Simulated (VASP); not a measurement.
LaSn7O15 (a cell with a defect), 23 atoms in the cell. The cell holds a defect, 23 atoms: a = 6.827 Å, b = 6.827 Å, c = 6.476 Å, α = 90.00°, β = 90.00°, γ = 90.00°. 

| Quantity | Value |
| --- | --- |
| Program | VASP 6.6.1 |
| Task | single point |
| Functional | PBE |
| Potentials or basis | VASP PAW PBE potentials, release 64 (Sn_d, O, La) |
| Cutoff | 520 eV |
| k mesh | 1 × 1 × 1, shifted |
| Occupations | gaussian, width 0.01 eV |
| Spin | no spin polarisation |
| Dipole correction | no |
| Charge | -1 |
| Further INCAR settings | ALGO = Normal; EDIFF = 1e-06; NBANDS = 116; NELECT = 200.0 |

Potentials or basis: VASP PAW PBE potentials, release 64 (Sn_d, O, La).

Run with:

```sh
$ cat potpaw_PBE.64/Sn_d/POTCAR potpaw_PBE.64/O/POTCAR potpaw_PBE.64/La/POTCAR > POTCAR
$ mpirun -np 1 vasp_std > vasp.out
```

Hardware: 1 thread of Intel Xeon 8481C, on a shared host.

**Question.** How long does it take, and how much memory?

**Answer.** Wall time 6.4 min on 1 thread of Intel Xeon 8481C, on a shared host, peak memory 0.43 GiB. Counts: scf iterations 17, k points 4.
